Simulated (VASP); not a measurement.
# CsI (Pm-3m) in VASP: notebook

CsI is run at these levels: PBEsol; tasks: single point.

Program: VASP 6.6.1. These are calculated values, not measurements. Logs are shortened: lines on timing, memory, paths and dates and some standing lists are left out, and cuts for length are marked.

**1. The cell of the first run**

Symmetry: Pm-3m, No. 221, cubic system. The conventional cell has a = 4.443 Å, b = 4.443 Å, c = 4.443 Å, α = 90.00°, β = 90.00°, γ = 90.00°. Within 5.1 Å of Cs (site symmetry m-3m) lie 8 I at 3.85 Å and 6 Cs at 4.44 Å. Within 5.1 Å of I (site symmetry m-3m) lie 8 Cs at 3.85 Å and 6 I at 4.44 Å.

**2. Single point, PBEsol (strained)**

File INCAR:

```
SYSTEM = CsI
  ALGO = Normal
  EDIFF = 1E-6
  ENCUT = 500
  GGA = PS
  GGA_COMPAT = .False.
  ISIF = 2
  ISMEAR = 0
  LASPH = .True.
  LCHARG = .False.
  LREAL = .False.
  LWAVE = .False.
  NBANDS = 15
  NELM = 120
  PREC = Accurate
  SIGMA = 0.02
```

File KPOINTS:

```
k-points
0
Gamma
  6 6 6
  0 0 0
```

File POSCAR:

```
CsI
1.0
    4.4428967630      0.0000000000      0.0000000000
    0.0000000000      4.4428967630      0.0000000000
    0.0000000000      0.0000000000      4.4428967630
Cs I
1 1
Direct
    0.0000000000      0.0000000000      0.0000000000
    0.5000000000      0.5000000000      0.5000000000
```

Potentials or basis: VASP PAW PBE potentials, release 64 (Cs_sv, I).

The run is started by

```
$ cat potpaw_PBE.64/Cs_sv/POTCAR potpaw_PBE.64/I/POTCAR > POTCAR
$ mpirun -np 1 vasp_std > vasp.out
```

OUTCAR:

```text
SYSTEM = CsI
   EDIFF = 1E-6
   ENCUT = 500
   GGA = PS
   ISIF = 2
   ISMEAR = 0
   LASPH = .True.
   LREAL = .False.
   NELM = 120
   PREC = Accurate

 ion  position               nearest neighbor table
   1  0.000  0.000  0.000-
   2  0.500  0.500  0.500-

  LATTYP: Found a simple cubic cell.
 ALAT       =     4.4428967630

  Lattice vectors:

 A1 = (   4.4428967630,   0.0000000000,   0.0000000000)
 A2 = (   0.0000000000,   4.4428967630,   0.0000000000)
 A3 = (   0.0000000000,   0.0000000000,   4.4428967630)

Analysis of symmetry for initial positions (statically):
=====================================================================
 Subroutine PRICEL returns:
 Original cell was already a primitive cell.

 Routine SETGRP: Setting up the symmetry group for a
 simple cubic supercell.

 Subroutine GETGRP returns: Found 48 space group operations
 (whereof 48 operations were pure point group operations)
 out of a pool of 48 trial point group operations.

The static configuration has the point symmetry O_h .

Analysis of symmetry for dynamics (positions and initial velocities):
=====================================================================
 Subroutine PRICEL returns:
 Original cell was already a primitive cell.

 Routine SETGRP: Setting up the symmetry group for a
 simple cubic supercell.

 Subroutine GETGRP returns: Found 48 space group operations
 (whereof 48 operations were pure point group operations)
 out of a pool of 48 trial point group operations.

The dynamic configuration has the point symmetry O_h .

 Subroutine INISYM returns: Found 48 space group operations
 (whereof 48 operations are pure point group operations),
 and found     1 'primitive' translations

----------------------------------------------------------------------------------------

                                     Primitive cell

  volume of cell :      87.6998

  direct lattice vectors                    reciprocal lattice vectors
     4.442896763  0.000000000  0.000000000     0.225078379  0.000000000  0.000000000
     0.000000000  4.442896763  0.000000000     0.000000000  0.225078379  0.000000000
     0.000000000  0.000000000  4.442896763     0.000000000  0.000000000  0.225078379

  length of vectors
     4.442896763  4.442896763  4.442896763     0.225078379  0.225078379  0.225078379

  position of ions in fractional coordinates (direct lattice)
     0.000000000  0.000000000  0.000000000
[... 81 lines left out ...]
   POTIM  = 0.5000    time-step for ionic-motion
   TEBEG  =    0.0;   TEEND  =   0.0 temperature during run
   PSTRESS=    0.0 pullay stress
   NELECT =      16.0000    total number of electrons
   NUPDOWN=      -1.0000    fix difference up-down
   EMIN   =  10.00;   EMAX   =-10.00  energy-range for DOS
   EFERMI =   0.00;   METHOD = LEGACY
   ISMEAR =     0;   SIGMA  =   0.02  broadening in eV -4-tet -1-fermi 0-gaus
   EFERMI_NEDOS =   21; number of points for ismear=-14 and -15
   IALGO  =     38    algorithm
   IMIX   =      4    mixing-type and parameters
     AMIX     =   0.40;   BMIX     =  1.00
     AMIX_MAG =   1.60;   BMIX_MAG =  1.00
  volume/ion in A,a.u.               =      43.85       295.91
  Fermi-wavevector in a.u.,A,eV,Ry     =   0.928500  1.754611 11.729751  0.862112
  Thomas-Fermi vector in A             =   2.054683
   LORBIT       =      0    0 simple, 1 ext, 2 COOP (PROOUT), +10 PAW based schemes
   GGA     = PS    functional components
   LHFCALC =     F    Hartree Fock is set to
   AEXX    =    0.0000 exact exchange contribution
   IVDW    =     0    specifies the selected vdW correction
   LEPSILON=     F    determine dielectric tensor
   LRPA    =     F    only Hartree local field effects (RPA)
 non-spin polarized calculation
 Gauss-broadening in eV      SIGMA  =   0.02
  energy-cutoff  :      500.00
  volume of cell :       87.70
 maximum number of plane-waves:      2272
   NGX = 17   NGY = 17   NGZ = 17

 number of electron      15.9999992 magnetization

 Free energy of the ion-electron system (eV)
  ---------------------------------------------------
  ext. energy  EPLUGINS =         0.00000000
  ---------------------------------------------------
  free energy    TOTEN  =        -5.76592168 eV

  energy without entropy =       -5.76592168  energy(sigma->0) =       -5.76592168

 E-fermi :   1.3191     XC(G=0):  -8.3170

 val. band max:        1.2126177164   @ k =   0.5000   0.5000   0.0000
 cond. band min:       5.1406637987   @ k =   0.0000   0.0000   0.0000
 fundamental gap:      3.9280460823
 Fermi energy:         1.3190743409

 k-point     1 :       0.0000    0.0000    0.0000
  band No.  band energies     occupation
      1     -19.0603      2.00000
      2      -9.6183      2.00000
      3      -5.7318      2.00000
      4      -5.7318      2.00000
      5      -5.7318      2.00000
      6       1.1408      2.00000
      7       1.1408      2.00000
      8       1.1408      2.00000
      9       5.1407      0.00000
     10       5.1407      0.00000
     11       5.1969      0.00000
     12       9.1249      0.00000
     13       9.1249      0.00000
     14       9.1249      0.00000
[... 329 lines left out ...]
      2      -9.2727      2.00000
      3      -6.0539      2.00000
      4      -6.0539      2.00000
      5      -6.0539      2.00000
      6      -0.3469      2.00000
      7      -0.3469      2.00000
      8      -0.3469      2.00000
      9       8.5437      0.00000
     10       8.5437      0.00000
     11       8.5437      0.00000
     12       9.4255      0.00000
     13       9.4255      0.00000
     14       9.4255      0.00000
     15      11.4847      0.00000

------------------------ aborting loop because EDIFF is reached ----------------------------------------

  FORCE on cell =-STRESS in cart. coord.  units (eV):
  Direction    XX          YY          ZZ          XY          YZ          ZX
  --------------------------------------------------------------------------------------
  -------------------------------------------------------------------------------------
  Total        0.3765062      0.3765062      0.3765062      0.0000000      0.0000000     -0.0000000
  in kB        6.8783457      6.8783457      6.8783457      0.0000000      0.0000000     -0.0000000
  external PRESSURE =       6.8783457 kB  Pullay stress =       0.0000000 kB

 VOLUME and BASIS-vectors are now :
 -----------------------------------------------------------------------------
  energy-cutoff  :      500.00
  volume of cell :       87.70
      direct lattice vectors                 reciprocal lattice vectors
     4.442896763  0.000000000  0.000000000     0.225078379  0.000000000  0.000000000
     0.000000000  4.442896763  0.000000000     0.000000000  0.225078379  0.000000000
     0.000000000  0.000000000  4.442896763     0.000000000  0.000000000  0.225078379

 POSITION                                       TOTAL-FORCE (eV/Angst)
 -----------------------------------------------------------------------------------
      0.00000      0.00000      0.00000         0.000000      0.000000      0.000000
      2.22145      2.22145      2.22145         0.000000      0.000000      0.000000
 -----------------------------------------------------------------------------------
    total drift:                                0.000000      0.000000     -0.000000

  FREE ENERGIE OF THE ION-ELECTRON SYSTEM (eV)
  ---------------------------------------------------
  free  energy   TOTEN  =        -5.7659216815 eV

  energy  without entropy=       -5.7659216815  energy(sigma->0) =       -5.76592168
```

stdout:

```text
POSCAR found type information on POSCAR CsI
 POSCAR found :  2 types and       2 ions
 scaLAPACK will be used
 -----------------------------------------------------------------------------
|                                                                             |
|                                                                             |
|     You enforced a specific xc type in the INCAR file but a different       |
|     I HOPE YOU KNOW WHAT YOU ARE DOING!                                     |
|                                                                             |
 -----------------------------------------------------------------------------

 LDA part: xc-table for (Slater+PW92), standard interpolation
 POSCAR, INCAR and KPOINTS ok, starting setup
 FFT: planning ... GRIDC
 FFT: planning ... GRID_SOFT
 FFT: planning ... GRID
 WAVECAR not read
 entering main loop
```

It took 27 s on 1 thread of Intel Xeon 8259CL, shared host; peak memory 0.18 GiB.

What came out:

| Item | Value |
| --- | --- |
| Free energy | -5.7659 eV |
| Pressure | 0.7 GPa |
| Band gap on the k mesh | 3.93 eV (least direct gap 4.00 eV) |

Caveat: the cell differs from its parent crystal (strained); the PAW data sets were made with another functional, which shifts forces and pressure a little; spin-orbit coupling is left out, which moves the levels of the heavy elements. A k mesh can miss the band edges.

**3. Single point, PBEsol (strained)**

File INCAR:

```
PREC = Accurate
ENCUT = 500
EDIFF = 1E-6
ISMEAR = 0
SIGMA = 0.02
LREAL = False
LASPH = True
NELM = 120
ALGO = Normal
ISIF = 2
LWAVE = False
LCHARG = False
GGA = PS
NBANDS = 15
GGA_COMPAT = False
```

File KPOINTS:

```
Automatic mesh
0
Gamma
  6 6 6
```

File POSCAR:

```
CsI
1.0
    4.4599305540      0.0000000000      0.0000000000
    0.0000000000      4.4599305540      0.0000000000
    0.0000000000      0.0000000000      4.4599305540
Cs I
1 1
Direct
    0.0000000000      0.0000000000      0.0000000000
    0.5000000000      0.5000000000      0.5000000000
```

Potentials or basis: VASP PAW PBE potentials, release 64 (Cs_sv, I).

The run is started by

```
$ cat potpaw_PBE.64/Cs_sv/POTCAR potpaw_PBE.64/I/POTCAR > POTCAR
$ mpirun -np 1 vasp_std > vasp.out
```

OUTCAR:

```text
PREC = Accurate
   ENCUT = 500
   EDIFF = 1E-6
   ISMEAR = 0
   LREAL = False
   LASPH = True
   NELM = 120
   ISIF = 2
   GGA = PS

 ion  position               nearest neighbor table
   1  0.000  0.000  0.000-
   2  0.500  0.500  0.500-

  LATTYP: Found a simple cubic cell.
 ALAT       =     4.4599305540

  Lattice vectors:

 A1 = (   4.4599305540,   0.0000000000,   0.0000000000)
 A2 = (   0.0000000000,   4.4599305540,   0.0000000000)
 A3 = (   0.0000000000,   0.0000000000,   4.4599305540)

Analysis of symmetry for initial positions (statically):
=====================================================================
 Subroutine PRICEL returns:
 Original cell was already a primitive cell.

 Routine SETGRP: Setting up the symmetry group for a
 simple cubic supercell.

 Subroutine GETGRP returns: Found 48 space group operations
 (whereof 48 operations were pure point group operations)
 out of a pool of 48 trial point group operations.

The static configuration has the point symmetry O_h .

Analysis of symmetry for dynamics (positions and initial velocities):
=====================================================================
 Subroutine PRICEL returns:
 Original cell was already a primitive cell.

 Routine SETGRP: Setting up the symmetry group for a
 simple cubic supercell.

 Subroutine GETGRP returns: Found 48 space group operations
 (whereof 48 operations were pure point group operations)
 out of a pool of 48 trial point group operations.

The dynamic configuration has the point symmetry O_h .

 Subroutine INISYM returns: Found 48 space group operations
 (whereof 48 operations are pure point group operations),
 and found     1 'primitive' translations

----------------------------------------------------------------------------------------

                                     Primitive cell

[... 112 lines left out ...]
   AEXX    =    0.0000 exact exchange contribution
   IVDW    =     0    specifies the selected vdW correction
   LEPSILON=     F    determine dielectric tensor
   LRPA    =     F    only Hartree local field effects (RPA)
 non-spin polarized calculation
 Gauss-broadening in eV      SIGMA  =   0.02
  energy-cutoff  :      500.00
  volume of cell :       88.71
 maximum number of plane-waves:      2301
 NGX is ok and might be reduce to    36
   NGX = 17   NGY = 17   NGZ = 17

 number of electron      15.9999997 magnetization

 Free energy of the ion-electron system (eV)
  ---------------------------------------------------
  ext. energy  EPLUGINS =         0.00000000
  ---------------------------------------------------
  free energy    TOTEN  =        -5.76969575 eV

  energy without entropy =       -5.76969575  energy(sigma->0) =       -5.76969575

 E-fermi :   1.2978     XC(G=0):  -8.2658

 val. band max:        1.1376391478   @ k =   0.5000   0.5000   0.0000
 cond. band min:       5.0796927449   @ k =   0.0000   0.0000   0.0000
 fundamental gap:      3.9420535972
 Fermi energy:         1.2977752780

 k-point     1 :       0.0000    0.0000    0.0000
  band No.  band energies     occupation
      1     -19.1457      2.00000
      2      -9.6733      2.00000
      3      -5.8189      2.00000
      4      -5.8189      2.00000
      5      -5.8189      2.00000
      6       1.0625      2.00000
      7       1.0625      2.00000
      8       1.0625      2.00000
      9       5.0797      0.00000
     10       5.0887      0.00000
     11       5.0887      0.00000
     12       9.0270      0.00000
     13       9.0270      0.00000
     14       9.0270      0.00000
[... 329 lines left out ...]
      2      -9.3379      2.00000
      3      -6.1314      2.00000
      4      -6.1314      2.00000
      5      -6.1314      2.00000
      6      -0.3892      2.00000
      7      -0.3892      2.00000
      8      -0.3892      2.00000
      9       8.4286      0.00000
     10       8.4286      0.00000
     11       8.4286      0.00000
     12       9.2929      0.00000
     13       9.2929      0.00000
     14       9.2929      0.00000
     15      11.3492      0.00000

------------------------ aborting loop because EDIFF is reached ----------------------------------------

  FORCE on cell =-STRESS in cart. coord.  units (eV):
  Direction    XX          YY          ZZ          XY          YZ          ZX
  --------------------------------------------------------------------------------------
  -------------------------------------------------------------------------------------
  Total        0.2800238      0.2800238      0.2800238      0.0000000      0.0000000     -0.0000000
  in kB        5.0573296      5.0573296      5.0573296      0.0000000      0.0000000     -0.0000000
  external PRESSURE =       5.0573296 kB  Pullay stress =       0.0000000 kB

 VOLUME and BASIS-vectors are now :
 -----------------------------------------------------------------------------
  energy-cutoff  :      500.00
  volume of cell :       88.71
      direct lattice vectors                 reciprocal lattice vectors
     4.459930554  0.000000000  0.000000000     0.224218738  0.000000000  0.000000000
     0.000000000  4.459930554  0.000000000     0.000000000  0.224218738  0.000000000
     0.000000000  0.000000000  4.459930554     0.000000000  0.000000000  0.224218738

 POSITION                                       TOTAL-FORCE (eV/Angst)
 -----------------------------------------------------------------------------------
      0.00000      0.00000      0.00000         0.000000      0.000000      0.000000
      2.22997      2.22997      2.22997         0.000000      0.000000      0.000000
 -----------------------------------------------------------------------------------
    total drift:                               -0.000000      0.000000      0.000000

  FREE ENERGIE OF THE ION-ELECTRON SYSTEM (eV)
  ---------------------------------------------------
  free  energy   TOTEN  =        -5.7696957464 eV

  energy  without entropy=       -5.7696957464  energy(sigma->0) =       -5.76969575
```

It took 37 s on 1 thread of Intel Xeon 8259CL, shared host; peak memory 0.21 GiB.

What came out:

```
Free energy            : -5.7697 eV
Pressure               : 0.5 GPa
Band gap on the k mesh : 3.94 eV (least direct gap 4.02 eV)
```

Caveat: the cell differs from its parent crystal (strained); the PAW data sets were made with another functional, which shifts forces and pressure a little; spin-orbit coupling is left out, which moves the levels of the heavy elements. A k mesh can miss the band edges.
